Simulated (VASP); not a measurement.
Input of a VASP 6.6.1 run:

File INCAR:

```
  ALGO = Normal
  EDIFF = 1E-7
  EDIFFG = -0.01
  ENCUT = 500
  GGA = PE
  GGA_COMPAT = False
  IBRION = 2
  ISIF = 3
  ISMEAR = 0
  IVDW = 12
  LASPH = True
  LCHARG = False
  LREAL = False
  LWAVE = False
  NELM = 120
  NELMIN = 4
  NSW = 80
  PREC = Accurate
  SIGMA = 0.02
```

KPOINTS

```
k-points
0
Gamma
  12 12 2
```

File POSCAR:

```
Te2Mo
1.0
    3.4563090681      0.0000000000      0.0000000000
   -1.7281545341      2.9932514563      0.0000000000
    0.0000000000      0.0000000000     13.5725309025
Te Mo
4 2
Direct
    0.3333333333      0.6666666667      0.3828211406
    0.6666666667      0.3333333333      0.6171788594
    0.6666666667      0.3333333333      0.8828211406
    0.3333333333      0.6666666667      0.1171788594
    0.3333333333      0.6666666667      0.7500000000
    0.6666666667      0.3333333333      0.2500000000
```

Potentials or basis: VASP PAW PBE potentials, release 64 (Te, Mo_sv).

The run is started by

```sh
$ cat potpaw_PBE.64/Te/POTCAR potpaw_PBE.64/Mo_sv/POTCAR > POTCAR
$ mpirun -np 1 vasp_std > vasp.out
```

(1) Estimate the space group after relaxing (to 0.1 Å).

(2) What does it give for the band gap on the k mesh?

(3) Estimate the relaxed cell.

Results:

(1) P6_3/mmc (No. 194).

(2) 0.64 eV (least direct gap 1.03 eV).

(3) a = 3.496 Å, b = 3.496 Å, c = 13.693 Å, α = 90.00°, β = 90.00°, γ = 120.00°.

Caveat: spin-orbit coupling is left out, which moves the levels of the heavy elements.

Run time: a run of the PBE+D3(BJ) cell relaxation behind this (6 atoms in its input) needed 17 min (wall time) on one MPI rank of Intel Xeon Platinum 8488C (Sapphire Rapids). The host was shared with other jobs, which can slow a run.
